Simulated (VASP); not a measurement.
Here is a VASP 6.6.1 calculation.

File INCAR:

```
PREC = Accurate
ENCUT = 520
EDIFF = 1E-6
ISMEAR = 0
SIGMA = 0.1
LREAL = False
LASPH = True
NELM = 80
ALGO = Normal
ISIF = 2
LWAVE = False
LCHARG = False
GGA = PE
NBANDS = 50
```

The input KPOINTS:

```
Automatic mesh
0
Gamma
  6 6 2
```

POSCAR

```
Sn2TeO
1.0
    4.7944921600      0.0000000000      0.0000000000
   -2.3972460800      4.1521520100      0.0000000000
    0.0000000000      0.0000000000      9.6392296700
Sn Te O
4 2 2
Direct
    0.6666666700      0.3333333300      0.4117820000
    0.3333333300      0.6666666700      0.5882180000
    0.3333333300      0.6666666700      0.9117820000
    0.6666666700      0.3333333300      0.0882180000
    0.0000000000      0.0000000000      0.0000000000
    0.0000000000      0.0000000000      0.5000000000
    0.6666666700      0.3333333300      0.7500000000
    0.3333333300      0.6666666700      0.2500000000
```

Potentials or basis: VASP PAW PBE potentials, release 64 (Sn_d, Te, O).

The run is started by

```console
$ cat potpaw_PBE.64/Sn_d/POTCAR potpaw_PBE.64/Te/POTCAR potpaw_PBE.64/O/POTCAR > POTCAR
$ mpirun -np 1 vasp_std > vasp.out
```

(1) Predict the band gap on the k mesh.

(2) What does it give for the pressure?

(3) What does it give for the largest force?

Answers

(1) zero (bands 40 and 41 overlap by 0.90 eV).

(2) 5.3 GPa.

(3) 1.963 eV/Å.

Caveat: the stress differs along the axes, from -3 to 10 GPa; spin-orbit coupling is left out, which moves the levels of the heavy elements; forces of over 1 eV/Å act on the atoms, so gaps and moduli don't describe the material at rest.

The PBE single point behind this (8 atoms in its input) took 5.5 min of wall time on one MPI rank of Intel Xeon 8259CL. The host was shared, so the time is rough.
